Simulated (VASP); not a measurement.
A run of VASP 6.6.1:

File POSCAR:

```
Ni
1.0
    0.0000000000      1.7375729330      1.7375729330
    1.7375729330      0.0000000000      1.7375729330
    1.7375729330      1.7375729330      0.0000000000
Ni
1
Direct
    0.0000000000      0.0000000000      0.0000000000
```

Contents of INCAR.step1:

```
SYSTEM = Ni
PREC = Accurate ; ENCUT = 660
ISMEAR = 0 ; SIGMA = 0.1
LREAL = .False. ; LASPH = .True.
NELM = 200 ; ISPIN = 2
MAGMOM = 2 ; LMAXMIX = 4
NBANDS = 15 ; GGA = PE
ALGO = Normal ; EDIFF = 1E-5
LWAVE = .True. ; LCHARG = .False.
GGA_COMPAT = .False.
```

The input INCAR.step2:

```
SYSTEM = Ni
PREC = Accurate ; ENCUT = 660
EDIFF = 1E-6 ; ISMEAR = 0
SIGMA = 0.1 ; LREAL = .False.
LASPH = .True. ; NELM = 200
ALGO = Normal ; ISIF = 2
LWAVE = .False. ; LCHARG = .True.
ISPIN = 2 ; MAGMOM = 2
LORBIT = 11 ; LMAXMIX = 4
METAGGA = R2SCAN ; LMIXTAU = .True.
LELF = .True. ; LVHAR = .True.
NBANDS = 15 ; ISTART = 1
GGA_COMPAT = .False.
```

KPOINTS

```
regular mesh
0
Gamma
  8 8 8
  0 0 0
```

Potentials or basis: VASP PAW PBE potentials, release 64 (Ni).

Run with:

```sh
$ cat potpaw_PBE.64/Ni/POTCAR > POTCAR
$ cp INCAR.step1 INCAR
$ mpirun -np 1 vasp_std > vasp.out
$ cp INCAR.step2 INCAR
$ mpirun -np 1 vasp_std > vasp.out
```

Hardware: 1 thread of Intel Xeon 8481C, with other jobs on the host.

Question: How long does it take, and how much memory?

Answer: Wall time 82 s on 1 thread of Intel Xeon 8481C, on a shared host, peak memory 0.16 GiB. Counts: k points 29.
